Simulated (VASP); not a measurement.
# Zr3TiC4 (P4/mmm) in VASP: further runs, part 2 of 2

VASP 6.6.1. Earlier steps stand in the parts before.

## 3. Single point, PBE

Input file INCAR:

```
SYSTEM = Zr3TiC4
  PREC = Accurate
  ENCUT = 600
  EDIFF = 1E-6
  ISMEAR = 0
  SIGMA = 0.1
  LREAL = .False.
  LASPH = .True.
  NELM = 120
  ALGO = Normal
  ISIF = 2
  LWAVE = .False.
  LCHARG = .True.
  GGA = PE
  LELF = .True.
  LVHAR = .True.
  NBANDS = 42
  GGA_COMPAT = .False.
```

Input file KPOINTS:

```
Automatic mesh
0
Gamma
  12 12 4
  0 0 0
```

Input file POSCAR:

```
Zr3TiC4
1.0
    3.2796324938      0.0000000000      0.0000000000
    0.0000000000      3.2796324938      0.0000000000
    0.0000000000      0.0000000000      9.2329782698
Zr Ti C
3 1 4
Direct
    0.0000000000      0.0000000000      0.7428703880
    0.5000000000      0.5000000000      0.0000000000
    0.0000000000      0.0000000000      0.2571296120
    0.5000000000      0.5000000000      0.5000000000
    0.0000000000      0.0000000000      0.0000000000
    0.5000000000      0.5000000000      0.2596410650
    0.0000000000      0.0000000000      0.5000000000
    0.5000000000      0.5000000000      0.7403589350
```

Potentials or basis: VASP PAW PBE potentials, release 64 (Zr_sv, Ti_sv, C).

Launch:

```console
$ cat potpaw_PBE.64/Zr_sv/POTCAR potpaw_PBE.64/Ti_sv/POTCAR potpaw_PBE.64/C/POTCAR > POTCAR
$ mpirun -np 1 vasp_std > vasp.out
```

OUTCAR:

```text
SYSTEM = Zr3TiC4
   PREC = Accurate
   ENCUT = 600
   EDIFF = 1E-6
   ISMEAR = 0
   LREAL = .False.
   LASPH = .True.
   NELM = 120
   ISIF = 2
   GGA = PE

 ion  position               nearest neighbor table
   1  0.000  0.000  0.743-   7 2.24   8 2.32   8 2.32   8 2.32   8 2.32   5 2.37   4 3.23   4 3.23
                             4 3.23   4 3.23   2 3.32   2 3.32   2 3.32   2 3.32
   2  0.500  0.500  0.000-   5 2.32   5 2.32   5 2.32   5 2.32   8 2.40   6 2.40   3 3.32   3 3.32
                             1 3.32   3 3.32   1 3.32   1 3.32   3 3.32   1 3.32
   3  0.000  0.000  0.257-   7 2.24   6 2.32   6 2.32   6 2.32   6 2.32   5 2.37   4 3.23   4 3.23
                             4 3.23   4 3.23   2 3.32   2 3.32   2 3.32   2 3.32
   4  0.500  0.500  0.500-   6 2.22   8 2.22   7 2.32   7 2.32   7 2.32   7 2.32   3 3.23   3 3.23
                             1 3.23   3 3.23   1 3.23   1 3.23   3 3.23   1 3.23
   5  0.000  0.000  0.000-   2 2.32   2 2.32   2 2.32   2 2.32   3 2.37   1 2.37
   6  0.500  0.500  0.260-   4 2.22   3 2.32   3 2.32   3 2.32   3 2.32   2 2.40
   7  0.000  0.000  0.500-   1 2.24   3 2.24   4 2.32   4 2.32   4 2.32   4 2.32
   8  0.500  0.500  0.740-   4 2.22   1 2.32   1 2.32   1 2.32   1 2.32   2 2.40

  LATTYP: Found a simple tetragonal cell.
 ALAT       =     3.2796324938
 C/A-ratio  =     2.8152478326

  Lattice vectors:

 A1 = (   3.2796324938,   0.0000000000,   0.0000000000)
 A2 = (   0.0000000000,   3.2796324938,   0.0000000000)
 A3 = (   0.0000000000,   0.0000000000,   9.2329782698)

Analysis of symmetry for initial positions (statically):
=====================================================================
 Subroutine PRICEL returns:
 Original cell was already a primitive cell.

 Routine SETGRP: Setting up the symmetry group for a
 simple tetragonal supercell.

 Subroutine GETGRP returns: Found 16 space group operations
 (whereof 16 operations were pure point group operations)
 out of a pool of 16 trial point group operations.

The static configuration has the point symmetry D_4h.

Analysis of symmetry for dynamics (positions and initial velocities):
=====================================================================
 Subroutine PRICEL returns:
 Original cell was already a primitive cell.

 Routine SETGRP: Setting up the symmetry group for a
 simple tetragonal supercell.

 Subroutine GETGRP returns: Found 16 space group operations
 (whereof 16 operations were pure point group operations)
 out of a pool of 16 trial point group operations.

The dynamic configuration has the point symmetry D_4h.

 Subroutine INISYM returns: Found 16 space group operations
 (whereof 16 operations are pure point group operations),
 and found     1 'primitive' translations

----------------------------------------------------------------------------------------

                                     Primitive cell

  volume of cell :      99.3098

  direct lattice vectors                    reciprocal lattice vectors
     3.279632494  0.000000000  0.000000000     0.304912213  0.000000000  0.000000000
     0.000000000  3.279632494  0.000000000     0.000000000  0.304912213  0.000000000
     0.000000000  0.000000000  9.232978270     0.000000000  0.000000000  0.108307414

  length of vectors
     3.279632494  3.279632494  9.232978270     0.304912213  0.304912213  0.108307414

  position of ions in fractional coordinates (direct lattice)
     0.000000000  0.000000000  0.742870388
     0.500000000  0.500000000  0.000000000
[... 72 lines left out ...]
   number of dos      NEDOS =    301   number of ions     NIONS =      8
   total plane-waves  NPLWV =  62720
   dimension x,y,z NGX =    28 NGY =   28 NGZ =   80
   dimension x,y,z NGXF=    56 NGYF=   56 NGZF=  160
   ions per type =               3   1   4
   NGX,Y,Z   is equivalent  to a cutoff of  14.19, 14.19, 14.40 a.u.
   NGXF,Y,Z  is equivalent  to a cutoff of  28.39, 28.39, 28.81 a.u.
 SYSTEM =  Zr3TiC4
   PREC   = accura    normal or accurate (medium, high low for compatibility)
   ISTART =      0    job   : 0-new  1-cont  2-samecut
   ICHARG =      2    charge: 1-file 2-atom 10-const
   ISPIN  =      1    spin polarized calculation?
   LNONCOLLINEAR =      F non collinear calculations
   LSORBIT =      F    spin-orbit coupling
   LASPH  =      T    aspherical Exc in radial PAW
   ENCUT  =  600.0 eV  44.10 Ry    6.64 a.u.   6.55  6.55 18.44*2*pi/ulx,y,z
   NELM   =    120;   NELMIN=  2; NELMDL= -5     # of ELM steps
   EDIFF  = 0.1E-05   stopping-criterion for ELM
   LREAL  =      F    real-space projection
   EDIFFG = 0.1E-04   stopping-criterion for IOM
   NSW    =      0    number of steps for IOM
   IBRION =     -1    ionic relax: 0-MD 1-quasi-New 2-CG
   NFREE  =      0    steps in history (QN), initial steepest desc. (CG)
   ISIF   =      2    stress and relaxation
   ISYM   =      2    0-nonsym 1-usesym 2-fastsym
   POTIM  = 0.5000    time-step for ionic-motion
   TEBEG  =    0.0;   TEEND  =   0.0 temperature during run
   PSTRESS=    0.0 pullay stress
   NELECT =      64.0000    total number of electrons
   NUPDOWN=      -1.0000    fix difference up-down
   EMIN   =  10.00;   EMAX   =-10.00  energy-range for DOS
   EFERMI =   0.00;   METHOD = LEGACY
   ISMEAR =     0;   SIGMA  =   0.10  broadening in eV -4-tet -1-fermi 0-gaus
   EFERMI_NEDOS =   21; number of points for ismear=-14 and -15
   IALGO  =     38    algorithm
   IMIX   =      4    mixing-type and parameters
     AMIX     =   0.40;   BMIX     =  1.00
     AMIX_MAG =   1.60;   BMIX_MAG =  1.00
  volume/ion in A,a.u.               =      12.41        83.77
  Fermi-wavevector in a.u.,A,eV,Ry     =   1.414070  2.672204 27.206109  1.999593
  Thomas-Fermi vector in A             =   2.535650
   LORBIT       =      0    0 simple, 1 ext, 2 COOP (PROOUT), +10 PAW based schemes
   GGA     = PE    functional components
   LHFCALC =     F    Hartree Fock is set to
   AEXX    =    0.0000 exact exchange contribution
   IVDW    =     0    specifies the selected vdW correction
   LEPSILON=     F    determine dielectric tensor
   LRPA    =     F    only Hartree local field effects (RPA)
 non-spin polarized calculation
 Gauss-broadening in eV      SIGMA  =   0.10
  energy-cutoff  :      600.00
  volume of cell :       99.31
 maximum number of plane-waves:      3357
 NGX is ok and might be reduce to    28

 number of electron      63.9999998 magnetization

 Free energy of the ion-electron system (eV)
  ---------------------------------------------------
  ext. energy  EPLUGINS =         0.00000000
  ---------------------------------------------------
  free energy    TOTEN  =       -76.65275850 eV

  energy without entropy =      -76.64647552  energy(sigma->0) =      -76.64961701

 E-fermi :   9.4434     XC(G=0): -12.1919

 val. band max:        9.4193496609   @ k =   0.0000   0.0000   0.5000
 cond. band min:       9.4482596368   @ k =   0.0833   0.0000   0.5000
 fundamental gap:      0.0289099759
 Fermi energy:         9.4434366840

 k-point     1 :       0.0000    0.0000    0.0000
  band No.  band energies     occupation
      1     -47.5292      2.00000
      2     -38.5963      2.00000
      3     -38.4662      2.00000
      4     -38.4475      2.00000
      5     -23.7330      2.00000
      6     -23.7330      2.00000
[... 1069 lines left out ...]
     41      13.8796      0.00000
     42      14.4575      0.00000

 [... further k-points ...]

------------------------ aborting loop because EDIFF is reached ----------------------------------------

  FORCE on cell =-STRESS in cart. coord.  units (eV):
  Direction    XX          YY          ZZ          XY          YZ          ZX
  --------------------------------------------------------------------------------------
  -------------------------------------------------------------------------------------
  Total        0.0884293      0.0884293      0.1387193      0.0000000     -0.0000000      0.0000000
  in kB        1.4266413      1.4266413      2.2379755      0.0000000     -0.0000000      0.0000000
  external PRESSURE =       1.6970860 kB  Pullay stress =       0.0000000 kB

 VOLUME and BASIS-vectors are now :
 -----------------------------------------------------------------------------
  energy-cutoff  :      600.00
  volume of cell :       99.31
      direct lattice vectors                 reciprocal lattice vectors
     3.279632494  0.000000000  0.000000000     0.304912213  0.000000000  0.000000000
     0.000000000  3.279632494  0.000000000     0.000000000  0.304912213  0.000000000
     0.000000000  0.000000000  9.232978270     0.000000000  0.000000000  0.108307414

 POSITION                                       TOTAL-FORCE (eV/Angst)
 -----------------------------------------------------------------------------------
      0.00000      0.00000      6.85891        -0.000000     -0.000000      0.001487
      1.63982      1.63982      0.00000        -0.000000     -0.000000      0.000000
      0.00000      0.00000      2.37407        -0.000000     -0.000000     -0.001487
      1.63982      1.63982      4.61649        -0.000000     -0.000000      0.000000
      0.00000      0.00000      0.00000        -0.000000     -0.000000      0.000000
      1.63982      1.63982      2.39726         0.000000     -0.000000     -0.006525
      0.00000      0.00000      4.61649        -0.000000     -0.000000      0.000000
      1.63982      1.63982      6.83572        -0.000000      0.000000      0.006525
 -----------------------------------------------------------------------------------
    total drift:                                0.000000      0.000000      0.000000

  FREE ENERGIE OF THE ION-ELECTRON SYSTEM (eV)
  ---------------------------------------------------
  free  energy   TOTEN  =       -76.6527584997 eV

  energy  without entropy=      -76.6464755211  energy(sigma->0) =      -76.64961701
```

It took 9.4 min on 1 thread of Oxide Virtual Turin-like, shared host; peak memory 0.46 GiB.

What came out:

* Free energy: -76.6528 eV
* Pressure: 0.2 GPa
* Largest force: 0.007 eV/Å
* Band gap on the k mesh: zero (bands 32 and 33 overlap by 0.59 eV)

Forces in eV/Å, atoms in the order of the input:
```
Zr   0.000  0.000  0.001
Zr   0.000  0.000  0.000
Zr   0.000  0.000 -0.001
Ti   0.000  0.000  0.000
C    0.000  0.000  0.000
C    0.000  0.000 -0.007
C    0.000  0.000  0.000
C    0.000  0.000  0.007
```

Levels at points of the mesh, in eV from the Fermi level:
| k point | band 29 | band 30 | band 31 | band 32 | band 33 | band 34 | band 35 | band 36 |
| --- | --- | --- | --- | --- | --- | --- | --- | --- |
| (0.00, 0.00, 0.00) | -0.41 | -0.41 | 0.05 | 0.05 | 0.95 | 0.96 | 0.96 | 1.05 |
| (0.50, 0.00, 0.00) | -2.67 | -2.57 | -2.34 | -1.99 | 1.94 | 2.41 | 2.96 | 3.36 |
| (0.50, 0.50, 0.00) | -1.69 | -1.69 | -0.23 | 0.09 | 0.09 | 0.25 | 2.66 | 2.69 |
| (0.00, 0.00, 0.50) | -0.26 | -0.26 | -0.02 | -0.02 | 0.09 | 0.09 | 0.40 | 0.44 |
| (0.50, 0.00, 0.50) | -2.73 | -2.42 | -2.34 | -2.31 | 2.08 | 2.37 | 2.56 | 3.80 |
| (0.50, 0.50, 0.50) | -1.67 | -1.60 | -1.45 | -1.35 | 1.15 | 1.15 | 1.26 | 1.26 |

## 4. Single point, PBE, collinear spin

Input file INCAR:

```
SYSTEM = Zr3TiC4
PREC = Accurate ; ENCUT = 600
EDIFF = 1E-6 ; ISMEAR = 0
SIGMA = 0.1 ; LREAL = .False.
LASPH = .True. ; NELM = 200
ALGO = Normal ; ISIF = 2
LWAVE = .False. ; LCHARG = .False.
ISPIN = 2 ; MAGMOM = 1 1 1 1 0 0 0 0
LORBIT = 11 ; LMAXMIX = 4
GGA = PE ; NBANDS = 46
GGA_COMPAT = .False.
```

Input file KPOINTS:

```
regular mesh
0
Gamma
  6 6 2
  0 0 0
```

Input file POSCAR:

```
Zr3TiC4
1.0
    3.2789763997      0.0000000000      0.0000000000
    0.0000000000      3.2789763997      0.0000000000
    0.0000000000      0.0000000000      9.2327636821
Zr Ti C
3 1 4
Direct
    0.0000000000      0.0000000000      0.7427312668
    0.5000000000      0.5000000000      0.0000000000
    0.0000000000      0.0000000000      0.2572687332
    0.5000000000      0.5000000000      0.5000000000
    0.0000000000      0.0000000000      0.0000000000
    0.5000000000      0.5000000000      0.2602943018
    0.0000000000      0.0000000000      0.5000000000
    0.5000000000      0.5000000000      0.7397056982
```

Potentials or basis: VASP PAW PBE potentials, release 64 (Zr_sv, Ti_sv, C).

Launch:

```console
$ cat potpaw_PBE.64/Zr_sv/POTCAR potpaw_PBE.64/Ti_sv/POTCAR potpaw_PBE.64/C/POTCAR > POTCAR
$ mpirun -np 1 vasp_std > vasp.out
```

OUTCAR:

```text
SYSTEM = Zr3TiC4
   PREC = Accurate
   ENCUT = 600
   EDIFF = 1E-6
   ISMEAR = 0
   LREAL = .False.
   LASPH = .True.
   NELM = 200
   ISIF = 2
   ISPIN = 2
   LORBIT = 11
   GGA = PE

 ion  position               nearest neighbor table
   1  0.000  0.000  0.743-   7 2.24   8 2.32   8 2.32   8 2.32   8 2.32   5 2.38   4 3.22   4 3.22
                             4 3.22   4 3.22   2 3.32   2 3.32   2 3.32   2 3.32
   2  0.500  0.500  0.000-   5 2.32   5 2.32   5 2.32   5 2.32   8 2.40   6 2.40   3 3.32   3 3.32
                             1 3.32   3 3.32   1 3.32   1 3.32   3 3.32   1 3.32
   3  0.000  0.000  0.257-   7 2.24   6 2.32   6 2.32   6 2.32   6 2.32   5 2.38   4 3.22   4 3.22
                             4 3.22   4 3.22   2 3.32   2 3.32   2 3.32   2 3.32
   4  0.500  0.500  0.500-   6 2.21   8 2.21   7 2.32   7 2.32   7 2.32   7 2.32   3 3.22   3 3.22
                             1 3.22   3 3.22   1 3.22   1 3.22   3 3.22   1 3.22
   5  0.000  0.000  0.000-   2 2.32   2 2.32   2 2.32   2 2.32   3 2.38   1 2.38
   6  0.500  0.500  0.260-   4 2.21   3 2.32   3 2.32   3 2.32   3 2.32   2 2.40
   7  0.000  0.000  0.500-   1 2.24   3 2.24   4 2.32   4 2.32   4 2.32   4 2.32
   8  0.500  0.500  0.740-   4 2.21   1 2.32   1 2.32   1 2.32   1 2.32   2 2.40

  LATTYP: Found a simple tetragonal cell.
 ALAT       =     3.2789763997
 C/A-ratio  =     2.8157456952

  Lattice vectors:

[... 2107 lines left out ...]
  energy-cutoff  :      600.00
  volume of cell :       99.27
      direct lattice vectors                 reciprocal lattice vectors
     3.278976400  0.000000000  0.000000000     0.304973223  0.000000000  0.000000000
     0.000000000  3.278976400  0.000000000     0.000000000  0.304973223  0.000000000
     0.000000000  0.000000000  9.232763682     0.000000000  0.000000000  0.108309931

 POSITION                                       TOTAL-FORCE (eV/Angst)
 -----------------------------------------------------------------------------------
      0.00000      0.00000      6.85746         0.000000      0.000000     -0.017822
      1.63949      1.63949      0.00000         0.000000     -0.000000      0.000000
      0.00000      0.00000      2.37530        -0.000000      0.000000      0.017822
      1.63949      1.63949      4.61638         0.000000     -0.000000      0.000000
      0.00000      0.00000      0.00000         0.000000     -0.000000      0.000000
      1.63949      1.63949      2.40324         0.000000     -0.000000     -0.027813
      0.00000      0.00000      4.61638         0.000000     -0.000000      0.000000
      1.63949      1.63949      6.82953         0.000000      0.000000      0.027813
 -----------------------------------------------------------------------------------
    total drift:                                0.000000      0.000000      0.000000

  FREE ENERGIE OF THE ION-ELECTRON SYSTEM (eV)
  ---------------------------------------------------
  free  energy   TOTEN  =       -76.6906451172 eV

  energy  without entropy=      -76.6871993987  energy(sigma->0) =      -76.68892226

 total charge

# of ion       s       p       d       tot
------------------------------------------
    1        2.183   6.051   1.674   9.908
    2        2.177   6.046   1.647   9.870
    3        2.183   6.051   1.674   9.908
    4        2.171   6.185   1.826  10.182
    5        0.890   1.481   0.000   2.370
    6        0.887   1.484   0.000   2.371
    7        0.885   1.454   0.000   2.339
    8        0.887   1.484   0.000   2.371
--------------------------------------------------
tot         12.263  30.234   6.821  49.318

 magnetization (x)

# of ion       s       p       d       tot
------------------------------------------
    1       -0.000   0.000   0.000   0.000
    2       -0.000   0.000   0.000   0.000
    3       -0.000   0.000   0.000   0.000
    4        0.000  -0.000   0.000   0.000
    5       -0.000  -0.000   0.000  -0.000
    6       -0.000  -0.000   0.000  -0.000
    7       -0.000  -0.000   0.000  -0.000
    8       -0.000  -0.000   0.000  -0.000
--------------------------------------------------
tot         -0.000  -0.000   0.000  -0.000
```

It took 5.3 min on 1 thread of Oxide Virtual Turin-like, shared host; peak memory 0.35 GiB.

What came out:

```yaml
Free_energy: -76.6906 eV
Pressure: 0.2 GPa
Largest_force: 0.028 eV/Å
Band_gap_on_the_k_mesh: zero (filled and empty bands overlap)
Net_moment: 0.00 μB per cell
Valence_electrons_inside_the_program's_atomic_spheres: Zr 9.91, 9.87 (each value once); Ti 10.18; C 2.37, 2.34 (each value once)
```

Forces on the atoms (eV/Å):
```
Zr   0.000  0.000 -0.018
Zr   0.000  0.000  0.000
Zr   0.000  0.000  0.018
Ti   0.000  0.000  0.000
C    0.000  0.000  0.000
C    0.000  0.000 -0.028
C    0.000  0.000  0.000
C    0.000  0.000  0.028
```

Stress tensor (GPa, compression positive):
```
0.22 0.00 0.00
0.00 0.22 0.00
0.00 0.00 0.10
```

Levels at points of the mesh, in eV from the Fermi level:
Spin up:
```csv
k point,band 28,band 29,band 30,band 31,band 32,band 33,band 34,band 35,band 36,band 37
"(0.00, 0.00, 0.00)",-0.49,-0.35,-0.35,0.11,0.11,1.01,1.02,1.02,1.11,1.11
"(0.50, 0.00, 0.00)",-2.65,-2.60,-2.51,-2.26,-1.93,2.02,2.50,3.04,3.42,4.01
"(0.50, 0.50, 0.00)",-2.00,-1.63,-1.63,-0.17,0.15,0.15,0.30,2.75,2.76,2.76
"(0.00, 0.00, 0.50)",-0.36,-0.20,-0.20,0.02,0.02,0.17,0.17,0.45,0.53,1.66
"(0.50, 0.00, 0.50)",-2.75,-2.69,-2.33,-2.28,-2.24,2.16,2.46,2.64,3.83,3.92
"(0.50, 0.50, 0.50)",-1.94,-1.62,-1.53,-1.42,-1.28,1.22,1.22,1.32,1.32,2.75
```
Spin down:
| k point | band 28 | band 29 | band 30 | band 31 | band 32 | band 33 | band 34 | band 35 | band 36 | band 37 |
| --- | --- | --- | --- | --- | --- | --- | --- | --- | --- | --- |
| (0.00, 0.00, 0.00) | -0.49 | -0.35 | -0.35 | 0.11 | 0.11 | 1.01 | 1.02 | 1.02 | 1.11 | 1.11 |
| (0.50, 0.00, 0.00) | -2.65 | -2.60 | -2.51 | -2.26 | -1.93 | 2.02 | 2.50 | 3.04 | 3.42 | 4.01 |
| (0.50, 0.50, 0.00) | -2.00 | -1.63 | -1.63 | -0.17 | 0.15 | 0.15 | 0.30 | 2.75 | 2.76 | 2.76 |
| (0.00, 0.00, 0.50) | -0.36 | -0.20 | -0.20 | 0.02 | 0.02 | 0.17 | 0.17 | 0.45 | 0.53 | 1.66 |
| (0.50, 0.00, 0.50) | -2.75 | -2.69 | -2.33 | -2.28 | -2.24 | 2.16 | 2.46 | 2.64 | 3.83 | 3.92 |
| (0.50, 0.50, 0.50) | -1.94 | -1.62 | -1.53 | -1.42 | -1.28 | 1.22 | 1.22 | 1.32 | 1.32 | 2.75 |

## 5. Overview

```tsv
spin	cell	k mesh	gap on the mesh (eV)	pressure (GPa)	largest force (eV/Å)
off	a = 3.279, b = 3.279, c = 9.233 Å, 8 atoms, atomic positions A	6 × 6 × 2	none	0.2	0.03
off	a = 3.280, b = 3.280, c = 9.233 Å, 8 atoms, atomic positions B	12 × 12 × 4	none	0.2	0.01
collinear	a = 3.279, b = 3.279, c = 9.233 Å, 8 atoms, atomic positions A	6 × 6 × 2	none	0.2	0.03
```

Alike in all rows: task single point; level PBE; potentials or basis VASP PAW PBE potentials, release 64 (Zr_sv, Ti_sv, C); cutoff (eV) 600; smearing gaussian 0.1 eV.

Absolute energies hang on the potentials; compare differences alone.

The gap in the log of VASP goes by the Fermi energy; the results here count the filled bands.